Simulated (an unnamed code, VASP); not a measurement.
Two plane-wave programs on SrCl2

```
CELL_PARAMETERS angstrom
0.00000 3.60888 3.60888
3.60888 0.00000 3.60888
3.60888 3.60888 0.00000
ATOMIC_POSITIONS crystal
Sr 0.00000 0.00000 0.00000
Cl 0.25000 0.25000 0.25000
Cl 0.75000 0.75000 0.75000
```

Alike in both runs: task single point; functional PBE; k mesh 4 × 4 × 4; occupations gaussian, width 0.1 eV; no spin polarisation.

|  | VASP | unnamed code |
| --- | --- | --- |
| version | VASP 6.6.1 | unnamed code |
| potentials or method | VASP PAW PBE potentials, release 64 (Sr_sv, Cl) | scalar-relativistic, plane waves, PAW |
| plane-wave cutoff (eV) | 500 | 420 |
| valence electrons in the cell | 24 | 24 |

The unnamed code gave:

* gap on the k mesh at the Fermi level (eV): 4.96
* least direct gap on the mesh (eV): 5.25
* pressure (GPa): -2.1

Problem. Estimate VASP's values.

Solution. gap on the k mesh at the Fermi level (eV): 4.95; least direct gap on the mesh (eV): 5.25; pressure (GPa): -2.1.

How long it took:

|  | VASP | unnamed code |
| --- | --- | --- |
| wall time | not given | 2.5 s |
| run on | 1 core | 1 thread |
| processor | Intel Xeon 8259CL | not recorded |
| launch command | `mpirun -np 1 vasp_std > vasp.out` | `dft run input.yaml --threads 1 --pin off --max-ram 1331MiB --backend cpu --events-out ev --progress --plain --runs-dir out` |

Each time is that of a single run on a host shared with other jobs, which can slow it. A time includes anything else that the run computed. The unnamed code was a development build.
